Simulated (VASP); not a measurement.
Sb, 2 atoms in the cell. The cell holds a slab with vacuum, 2 atoms: a = 4.106 Å, b = 4.176 Å, c = 26.855 Å, α = 90.00°, β = 90.00°, γ = 121.71°.  This cell differs from its parent crystal: shear xy strain -4.0%.

| Property | Result |
| --- | --- |
| Program | VASP 6.6.1 |
| Task | single point |
| Functional | r2SCAN |
| Potentials or basis | VASP PAW PBE potentials, release 64 (Sb) |
| Cutoff | 520 eV |
| k mesh | 12 × 12 × 1 |
| Occupations | gaussian, width 0.01 eV |
| Spin | no spin polarisation |
| Dipole correction | yes |
| Further INCAR settings | ALGO = Normal; EDIFF = 1e-07; NBANDS = 12 |

Potentials or basis: VASP PAW PBE potentials, release 64 (Sb).

Launch:

```console
$ cat potpaw_PBE.64/Sb/POTCAR > POTCAR
$ cp INCAR.step1 INCAR
$ mpirun -np 1 vasp_std > vasp.out
$ cp INCAR.step2 INCAR
$ mpirun -np 1 vasp_std > vasp.out
```

Hardware: 1 thread of Oxide Virtual Turin-like Processor (shared host).

Question: How long does it take, and how much memory?

Answer: Wall time 62 min on 1 thread of Oxide Virtual Turin-like Processor (shared host), peak memory 0.68 GiB. Counts: k points 74.
